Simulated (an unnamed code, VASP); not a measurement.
**Two plane-wave programs on Hf**

```xyz
2
Lattice="3.1184 0.0000 0.0000 -1.5592 2.7006 0.0000 0.0000 0.0000 4.9475" Properties=species:S:1:pos:R:3 pbc="T T T"
Hf    0.0000    1.8004    1.2369
Hf    1.5592    0.9002    3.7107
```

Alike in both runs: task single point; functional LDA; k mesh 12 × 12 × 7; occupations methfessel-paxton of order 1, width 0.3 eV; no spin polarisation.

|  | VASP | unnamed code |
| --- | --- | --- |
| version | VASP 6.6.1 | unnamed code |
| potentials or method | VASP PAW LDA potentials, release 64 (Hf_pv), cutoff 520 eV | plane waves (420 eV) with PAW, scalar-relativistic |
| valence electrons in the cell | 20 | 52 |

|  | VASP | unnamed code | unnamed code less VASP |
| --- | --- | --- | --- |
| pressure (GPa) | 0.0 | -0.1 | -0.08 |
| traceless stress, the component that is largest in VASP (GPa) | -0.14 | -0.11 | +0.029 |

LDA's correlation is that of Perdew and Zunger in VASP and of Perdew and Wang (1992) in the unnamed code. VASP's potentials hold 20 valence electrons a cell and the unnamed code's 52, so a difference there can come from the potentials and not from the codes.

Spin-orbit coupling is off throughout.

How long it took:

- unnamed code: 1.8 s of wall time on 2 threads of an Arm Neoverse V2, started by `dft run input.yaml --threads 2 --pin off --max-ram 5120MiB --backend cpu --events-out ev --progress --plain --runs-dir out`.

Each time is that of a single run on a shared host, so it is rough. A run may also have computed things that aren't shown. The unnamed code was a development build.
